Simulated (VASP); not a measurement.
# SnO2 (R-3m) in VASP: further runs

SnO2 is run at these levels: r2SCAN; tasks: relaxation of cell and atoms, single point.

Program: VASP 6.6.1. These are calculated values, not measurements. Logs are shortened: lines on timing, memory, paths and dates and some standing lists are left out, and cuts for length are marked.

**1. The cell of the first run**

The structure is trigonal, space group R-3m (No. 166). The conventional cell has a = 3.234 Å, b = 3.234 Å, c = 14.402 Å, α = 90.00°, β = 90.00°, γ = 120.00°. Sn (site symmetry -3m) has 6 O at 2.13 Å within 2.8 Å. O (site symmetry 3m) has 3 Sn at 2.13 Å and 3 O at 2.76 Å within 2.8 Å.

**2. Relaxation of cell and atoms, r2SCAN**

POSCAR

```
SnO2
1.0
    1.6170930752      0.9336291223      4.8005925840
   -1.6170930752      0.9336291223      4.8005925840
    0.0000000000     -1.8672582446      4.8005925840
Sn O
1 2
Direct
    0.5000000000      0.5000000000      0.5000000000
    0.2371700000      0.2371700000      0.2371700000
    0.7628300000      0.7628300000      0.7628300000
```

INCAR.step1

```
PREC     = Accurate       # precision mode
ENCUT    = 600            # plane-wave cutoff, eV
ISMEAR   = 0              # smearing method
SIGMA    = 0.1            # smearing width, eV
LREAL    = False          # projectors in reciprocal space
LASPH    = True           # aspherical terms in the spheres
NELM     = 100            # most SCF steps
GGA      = PE             # functional
ALGO     = Normal         # electronic algorithm
EDIFF    = 1E-4           # SCF threshold, eV
LWAVE    = True           # write WAVECAR
LCHARG   = False          # write CHGCAR
```

INCAR.step2

```
PREC     = Accurate       # precision mode
ENCUT    = 600            # plane-wave cutoff, eV
EDIFF    = 1E-6           # SCF threshold, eV
ISMEAR   = 0              # smearing method
SIGMA    = 0.1            # smearing width, eV
LREAL    = False          # projectors in reciprocal space
LASPH    = True           # aspherical terms in the spheres
NELM     = 100            # most SCF steps
ALGO     = Normal         # electronic algorithm
ISIF     = 3              # what is computed and relaxed
LWAVE    = False          # write WAVECAR
LCHARG   = False          # write CHGCAR
METAGGA  = R2SCAN         # meta-GGA
LMIXTAU  = True         
IBRION   = 2              # ionic algorithm
NSW      = 100            # ionic steps
EDIFFG   = -0.05          # ionic threshold
ISTART   = 1
```

KPOINTS

```
regular mesh
0
Gamma
  6 6 6
```

Potentials or basis: VASP PAW PBE potentials, release 64 (Sn_d, O).

Run with:

```sh
> cat potpaw_PBE.64/Sn_d/POTCAR potpaw_PBE.64/O/POTCAR > POTCAR
> cp INCAR.step1 INCAR
> mpirun -np 1 vasp_std > vasp.out
> cp INCAR.step2 INCAR
> mpirun -np 1 vasp_std > vasp.out
```

OUTCAR:

```text
PREC = Accurate
   ENCUT = 600
   EDIFF = 1E-6
   ISMEAR = 0
   LREAL = False
   LASPH = True
   NELM = 100
   ISIF = 3
   METAGGA = R2SCAN
   IBRION = 2
   NSW = 100
   EDIFFG = -0.05
   ISTART = 1

 ion  position               nearest neighbor table
   1  0.500  0.500  0.500-   2 2.13   2 2.13   3 2.13   3 2.13   2 2.13   3 2.13
   2  0.237  0.237  0.237-   1 2.13   1 2.13   1 2.13
   3  0.763  0.763  0.763-   1 2.13   1 2.13   1 2.13

  LATTYP: Found a trigonal (rhomboedric) cell.
 ALAT       =     5.1509554948
 COS(alpha) =     0.8028828391

  Lattice vectors:

 A1 = (   1.6170930752,   0.9336291223,   4.8005925840)
 A2 = (  -1.6170930752,   0.9336291223,   4.8005925840)
 A3 = (   0.0000000000,  -1.8672582446,   4.8005925840)

Analysis of symmetry for initial positions (statically):
=====================================================================
 Subroutine PRICEL returns:
 Original cell was already a primitive cell.

 Routine SETGRP: Setting up the symmetry group for a
 trigonal (rhombohedral) supercell.

 Subroutine GETGRP returns: Found 12 space group operations
 (whereof 12 operations were pure point group operations)
 out of a pool of 12 trial point group operations.

The static configuration has the point symmetry D_3d.

Analysis of symmetry for dynamics (positions and initial velocities):
=====================================================================
 Subroutine PRICEL returns:
 Original cell was already a primitive cell.

 Routine SETGRP: Setting up the symmetry group for a
 trigonal (rhombohedral) supercell.

 Subroutine GETGRP returns: Found 12 space group operations
 (whereof 12 operations were pure point group operations)
 out of a pool of 12 trial point group operations.

The dynamic configuration has the point symmetry D_3d.

 Subroutine INISYM returns: Found 12 space group operations
 (whereof 12 operations are pure point group operations),
 and found     1 'primitive' translations

----------------------------------------------------------------------------------------

                                     Primitive cell

  volume of cell :      43.4866

  direct lattice vectors                    reciprocal lattice vectors
     1.617093075  0.933629122  4.800592584     0.309196797  0.178514854  0.069435872
    -1.617093075  0.933629122  4.800592584    -0.309196797  0.178514854  0.069435872
     0.000000000 -1.867258245  4.800592584     0.000000000 -0.357029708  0.069435872

  length of vectors
     5.150955495  5.150955495  5.150955495     0.363719058  0.363719058  0.363719058

  position of ions in fractional coordinates (direct lattice)
     0.500000000  0.500000000  0.500000000
     0.237170000  0.237170000  0.237170000
     0.762830000  0.762830000  0.762830000

  ion indices of the primitive-cell ions
   primitive index   ion index
                 1           1
                 2           2
                 3           3

----------------------------------------------------------------------------------------

 KPOINTS: regular mesh

Automatic generation of k-mesh.
 Grid dimensions read from file:
 generate k-points for:    6    6    6

 Generating k-lattice:

  Cartesian coordinates                     Fractional coordinates (reciprocal lattice)
     0.051532800  0.029752476  0.011572645     0.166666667  0.000000000 -0.000000000
    -0.051532800  0.029752476  0.011572645     0.000000000  0.166666667 -0.000000000
     0.000000000 -0.059504951  0.011572645    -0.000000000 -0.000000000  0.166666667

  Length of vectors
     0.060619843  0.060619843  0.060619843

  Shift w.r.t. Gamma in fractional coordinates (k-lattice)
     0.000000000  0.000000000  0.000000000

 Subroutine IBZKPT returns following result:
 ===========================================

 Found     32 irreducible k-points:

 Following reciprocal coordinates:
            Coordinates               Weight
  0.000000  0.000000  0.000000      1.000000
  0.166667  0.000000  0.000000      6.000000
  0.333333 -0.000000  0.000000      6.000000
[... 38 lines left out ...]
   EFERMI_NEDOS =   21; number of points for ismear=-14 and -15
   IALGO  =     38    algorithm
   IMIX   =      4    mixing-type and parameters
     AMIX     =   0.40;   BMIX     =  1.00
     AMIX_MAG =   1.60;   BMIX_MAG =  1.00
  volume/ion in A,a.u.               =      14.50        97.82
  Fermi-wavevector in a.u.,A,eV,Ry     =   1.379158  2.606231 25.879336  1.902078
  Thomas-Fermi vector in A             =   2.504154
   LORBIT       =      0    0 simple, 1 ext, 2 COOP (PROOUT), +10 PAW based schemes
   METAGGA = R2SCAN    functional components
   LHFCALC =     F    Hartree Fock is set to
   AEXX    =    0.0000 exact exchange contribution
   IVDW    =     0    specifies the selected vdW correction
   LEPSILON=     F    determine dielectric tensor
   LRPA    =     F    only Hartree local field effects (RPA)
 conjugate gradient relaxation of ions
 non-spin polarized calculation
 Gauss-broadening in eV      SIGMA  =   0.10
  energy-cutoff  :      600.00
  volume of cell :       43.49
 maximum number of plane-waves:      1466
 NGX is ok and might be reduce to    42

--------------------------------------- Ionic step        1  -------------------------------------------

 number of electron      26.0000002 magnetization

 Free energy of the ion-electron system (eV)
  ---------------------------------------------------
  ext. energy  EPLUGINS =         0.00000000
  ---------------------------------------------------
  free energy    TOTEN  =       -41.62914550 eV

  energy without entropy =      -41.62914550  energy(sigma->0) =      -41.62914550

------------------------ aborting loop because EDIFF is reached ----------------------------------------

  FORCE on cell =-STRESS in cart. coord.  units (eV):
  Direction    XX          YY          ZZ          XY          YZ          ZX
  --------------------------------------------------------------------------------------
  -------------------------------------------------------------------------------------
  Total       -1.8051133     -1.8051133     -1.5952348      0.0000000      0.0000000      0.0000000
  in kB      -66.5058034    -66.5058034    -58.7732465      0.0000000      0.0000000      0.0000000
  external PRESSURE =     -63.9282845 kB  Pullay stress =       0.0000000 kB
[... 281 lines left out ...]
  energy  without entropy=      -41.6827778596  energy(sigma->0) =      -41.68277786

--------------------------------------- Ionic step        9  -------------------------------------------

 number of electron      26.0000001 magnetization

 Free energy of the ion-electron system (eV)
  ---------------------------------------------------
  ext. energy  EPLUGINS =         0.00000000
  ---------------------------------------------------
  free energy    TOTEN  =       -41.69312169 eV

  energy without entropy =      -41.69312169  energy(sigma->0) =      -41.69312169

 E-fermi :   4.8322     XC(G=0): -11.4346

 val. band max:        4.3069093490   @ k =   0.5000   0.5000   0.0000
 cond. band min:       6.6722175968   @ k =   0.0000   0.0000   0.0000
 fundamental gap:      2.3653082477
 Fermi energy:         4.8322176730

 k-point     1 :       0.0000    0.0000    0.0000
  band No.  band energies     occupation
      1     -16.4686      2.00000
      2     -16.1052      2.00000
      3     -16.1052      2.00000
      4     -15.8605      2.00000
      5     -15.8605      2.00000
      6     -14.7870      2.00000
[... 9 lines left out ...]
     16      16.1935      0.00000
     17      16.1935      0.00000
[... 443 lines left out ...]
      1     -16.9733      2.00000
      2     -16.2836      2.00000
      3     -15.9666      2.00000
      4     -15.8712      2.00000
      5     -15.7825      2.00000
      6     -13.3731      2.00000
[... 9 lines left out ...]
     16      15.4827      0.00000
     17      16.2155      0.00000

 [... further k-points ...]

------------------------ aborting loop because EDIFF is reached ----------------------------------------

  FORCE on cell =-STRESS in cart. coord.  units (eV):
  Direction    XX          YY          ZZ          XY          YZ          ZX
  --------------------------------------------------------------------------------------
  -------------------------------------------------------------------------------------
  Total       -0.0818835     -0.0818835     -0.0400016      0.0000000      0.0000000     -0.0000000
  in kB       -3.3624148     -3.3624148     -1.6426020      0.0000000      0.0000000     -0.0000000
  external PRESSURE =      -2.7891439 kB  Pullay stress =       0.0000000 kB
[... 18 lines left out ...]
  FREE ENERGIE OF THE ION-ELECTRON SYSTEM (eV)
  ---------------------------------------------------
  free  energy   TOTEN  =       -41.6931216851 eV

  energy  without entropy=      -41.6931216851  energy(sigma->0) =      -41.69312169

 reached required accuracy - stopping structural energy minimisation
```

Run time: 19 min. Hardware: 1 thread of Intel Xeon Platinum 8488C (Sapphire Rapids), shared host; peak memory 0.35 GiB.

Results:

```
Free energy                           : -41.6931 eV
Relaxed volume                        : 13.01 Å³/atom
Relaxed cell                          : a = 4.725 Å, b = 4.725 Å, c = 4.725 Å, α = 39.85°, β = 39.85°, γ = 39.85°
Space group after relaxing (to 0.1 Å) : R-3m (No. 166)
Energy gained by relaxing             : 21.3 meV/atom
Ionic steps                           : 9
Pressure after relaxing               : -0.3 GPa
Largest force after relaxing          : 0.042 eV/Å
Band gap on the k mesh                : 2.37 eV (least direct gap 2.38 eV)
```

Forces in eV/Å, atoms in the order of the input:
```
Sn   0.000  0.000  0.000
O    0.000  0.000  0.042
O    0.000  0.000 -0.042
```

Stress tensor (GPa, compression positive):
```
-0.34  0.00  0.00
 0.00 -0.34  0.00
 0.00  0.00 -0.16
```

Step by step:
```tsv
step	energy change (eV)	largest force (eV/Å)	pressure (GPa)	volume (Å³)
1	0.0000	0.5538	-6.39	43.49
2	0.0483	0.9366	11.42	39.95
3	-0.0369	0.0153	-0.18	42.02
4	-0.0369	0.0035	-0.03	41.99
5	-0.0400	0.0610	-0.17	41.89
6	-0.0422	0.1687	-0.40	41.71
7	-0.0452	0.1552	-0.46	41.44
8	-0.0536	0.1191	-0.53	40.64
9	-0.0640	0.0424	-0.28	39.02
```

Final structure:
```cif
data_structure
_symmetry_space_group_name_H-M 'P 1'
_symmetry_Int_Tables_number 1
_cell_length_a 4.7249
_cell_length_b 4.7249
_cell_length_c 4.7249
_cell_angle_alpha 39.853
_cell_angle_beta 39.853
_cell_angle_gamma 39.853
_cell_volume 39.02
loop_
_atom_site_label
_atom_site_type_symbol
_atom_site_fract_x
_atom_site_fract_y
_atom_site_fract_z
_atom_site_occupancy
Sn1 Sn 0.50000 0.50000 0.50000 1
O1 O 0.24127 0.24127 0.24127 1
O2 O 0.75873 0.75873 0.75873 1
```

Caveat: the PAW data sets were made with another functional, which shifts forces and pressure a little; spin-orbit coupling is left out, which moves the levels of the heavy elements; the relaxation stopped at a loose force limit of 0.05 eV/Å, so its end isn't a converged minimum.

**3. Single point, r2SCAN**

This run uses another cell than the first one, of 12.95 Å³/atom.

POSCAR

```
SnO2
1.0
    1.6048204442      0.9265435155      4.3549526356
   -1.6048204442      0.9265435155      4.3549526356
    0.0000000000     -1.8530870310      4.3549526356
Sn O
1 2
Direct
    0.5000000000      0.5000000000      0.5000000000
    0.2412464623      0.2412464623      0.2412464623
    0.7587535377      0.7587535377      0.7587535377
```

INCAR.step1

```
SYSTEM = SnO2
PREC = Accurate
ENCUT = 520
ISMEAR = 0
SIGMA = 0.02
LREAL = .FALSE.
LASPH = .TRUE.
NELM = 80
NBANDS = 20
GGA = PE
ALGO = Normal
EDIFF = 1E-4
LWAVE = .TRUE.
LCHARG = .FALSE.
```

INCAR.step2

```
SYSTEM = SnO2
PREC = Accurate
ENCUT = 520
EDIFF = 1E-7
ISMEAR = 0
SIGMA = 0.02
LREAL = .FALSE.
LASPH = .TRUE.
NELM = 80
ALGO = Normal
ISIF = 2
LWAVE = .FALSE.
LCHARG = .FALSE.
METAGGA = R2SCAN
LMIXTAU = .TRUE.
NBANDS = 20
ISTART = 1
```

KPOINTS

```
Automatic mesh
0
G
  12 12 12
  0 0 0
```

Potentials or basis: VASP PAW PBE potentials, release 64 (Sn_d, O).

Run with:

```sh
> cat potpaw_PBE.64/Sn_d/POTCAR potpaw_PBE.64/O/POTCAR > POTCAR
> cp INCAR.step1 INCAR
> mpirun -np 1 vasp_std > vasp.out
> cp INCAR.step2 INCAR
> mpirun -np 1 vasp_std > vasp.out
```

It took 8.7 min on 1 thread of Intel Xeon Platinum 8488C (Sapphire Rapids), shared host; peak memory 0.3 GiB.

The run converged. Its results:

| Quantity | Value |
| --- | --- |
| Free energy | -41.6755 eV |
| Pressure | 1.2 GPa |
| Largest force | 0.087 eV/Å |
| Band gap on the k mesh | 2.44 eV (least direct gap 2.47 eV) |

Forces on the atoms (eV/Å):
```
Sn   0.000  0.000  0.000
O    0.000  0.000  0.087
O    0.000  0.000 -0.087
```

Stress tensor (GPa, compression positive):
```
1.52 0.00 0.00
0.00 1.52 0.00
0.00 0.00 0.44
```

Levels at points of the mesh, in eV from the valence-band top:
```csv
k point,band 11,band 12,band 13,band 14,band 15,band 16
"(0.00, 0.00, 0.00)",-1.13,-1.13,-0.02,2.44,6.43,11.99
"(0.50, 0.00, 0.00)",-1.77,-0.93,-0.79,6.38,8.84,10.96
"(0.50, 0.50, 0.00)",-1.11,-0.47,0.00,5.87,7.77,12.00
"(0.50, 0.50, 0.50)",-1.62,-1.01,-1.01,4.21,6.61,12.41
```

Caveat: the PAW data sets were made with another functional, which shifts forces and pressure a little; spin-orbit coupling is left out, which moves the levels of the heavy elements. A k mesh can miss the band edges.

**4. Single point, r2SCAN**

This run uses another cell than the first one, of 12.95 Å³/atom.

POSCAR is that of step 3.

INCAR.step1

```
SYSTEM = SnO2
PREC     = Accurate       ! precision mode
ENCUT    = 520            ! plane-wave cutoff, eV
ISMEAR   = 0              ! smearing method
SIGMA    = 0.05           ! smearing width, eV
LREAL    = .False.        ! projectors in reciprocal space
LASPH    = .True.         ! aspherical terms in the spheres
NELM     = 100            ! most SCF steps
NBANDS   = 20             ! bands
GGA      = PE             ! functional
ALGO     = Normal         ! electronic algorithm
EDIFF    = 1E-4           ! SCF threshold, eV
LWAVE    = .True.         ! write WAVECAR
LCHARG   = .False.        ! write CHGCAR
```

INCAR.step2

```
SYSTEM = SnO2
PREC     = Accurate       ! precision mode
ENCUT    = 520            ! plane-wave cutoff, eV
EDIFF    = 1E-6           ! SCF threshold, eV
ISMEAR   = 0              ! smearing method
SIGMA    = 0.05           ! smearing width, eV
LREAL    = .False.        ! projectors in reciprocal space
LASPH    = .True.         ! aspherical terms in the spheres
NELM     = 100            ! most SCF steps
ALGO     = Normal         ! electronic algorithm
ISIF     = 2              ! what is computed and relaxed
LWAVE    = .False.        ! write WAVECAR
LCHARG   = .False.        ! write CHGCAR
METAGGA  = R2SCAN         ! meta-GGA
LMIXTAU  = .True.       
NBANDS   = 20             ! bands
ISTART   = 1
```

KPOINTS

```
Automatic mesh
0
Gamma
  12 12 12
  0 0 0
```

Run with:

```sh
> cat potpaw_PBE.64/Sn_d/POTCAR potpaw_PBE.64/O/POTCAR > POTCAR
> cp INCAR.step1 INCAR
> mpirun -np 1 vasp_std > vasp.out
> cp INCAR.step2 INCAR
> mpirun -np 1 vasp_std > vasp.out
```

It took 7.7 min on 1 thread of Intel Xeon Platinum 8488C (Sapphire Rapids), shared host; peak memory 0.31 GiB.

It converged, with:

```yaml
Free_energy: -41.6754 eV
Pressure: 1.2 GPa
Largest_force: 0.086 eV/Å
Band_gap_on_the_k_mesh: 2.44 eV (least direct gap 2.46 eV)
```

Forces on the atoms (eV/Å):
```
Sn   0.000  0.000  0.000
O    0.000  0.000  0.086
O    0.000  0.000 -0.086
```

Stress tensor (GPa, compression positive):
```
1.52 0.00 0.00
0.00 1.52 0.00
0.00 0.00 0.44
```

Levels at points of the mesh, in eV from the valence-band top:
| k point | band 9 | band 10 | band 11 | band 12 | band 13 | band 14 | band 15 | band 16 | band 17 | band 18 |
| --- | --- | --- | --- | --- | --- | --- | --- | --- | --- | --- |
| (0.00, 0.00, 0.00) | -1.46 | -1.46 | -1.13 | -1.13 | -0.02 | 2.44 | 6.43 | 11.99 | 11.99 | 13.79 |
| (0.50, 0.00, 0.00) | -4.34 | -3.25 | -1.77 | -0.93 | -0.79 | 6.38 | 8.84 | 10.96 | 13.56 | 14.32 |
| (0.50, 0.50, 0.00) | -4.80 | -3.48 | -1.11 | -0.47 | 0.00 | 5.87 | 7.77 | 12.00 | 12.14 | 13.92 |
| (0.50, 0.50, 0.50) | -1.79 | -1.62 | -1.62 | -1.01 | -1.01 | 4.21 | 6.61 | 12.41 | 12.41 | 14.46 |

Caveat: the PAW data sets were made with another functional, which shifts forces and pressure a little; spin-orbit coupling is left out, which moves the levels of the heavy elements. A k mesh can miss the band edges.

**5. Summary**

| task | cell | k mesh | cutoff (eV) | smearing | gap on the mesh (eV) | pressure (GPa) | largest force (eV/Å) |
| --- | --- | --- | --- | --- | --- | --- | --- |
| relaxation of cell and atoms | relaxed from a = 5.151 Å, angles 36.6°, 3 atoms, atomic positions A | 6 × 6 × 6 | 600 | gaussian 0.1 eV | 2.37 | -0.3 | 0.04 |
| single point | a = 4.733 Å, angles 39.6°, 3 atoms, atomic positions B | 12 × 12 × 12 | 520 | gaussian 0.02 eV | 2.44 | 1.2 | 0.09 |
| single point | a = 4.733 Å, angles 39.6°, 3 atoms, atomic positions B | 12 × 12 × 12 | 520 | gaussian 0.05 eV | 2.44 | 1.2 | 0.09 |

Alike in all rows: level r2SCAN; potentials or basis VASP PAW PBE potentials, release 64 (Sn_d, O); no spin polarisation.

Caveats: the PAW data sets were made with another functional, which shifts forces and pressure a little; spin-orbit coupling is left out, which moves the levels of the heavy elements; the relaxation stopped at a loose force limit of 0.05 eV/Å, so its end isn't a converged minimum (at least some runs).

Total energies depend on the potentials used, so only differences within one code and one set of settings carry meaning.
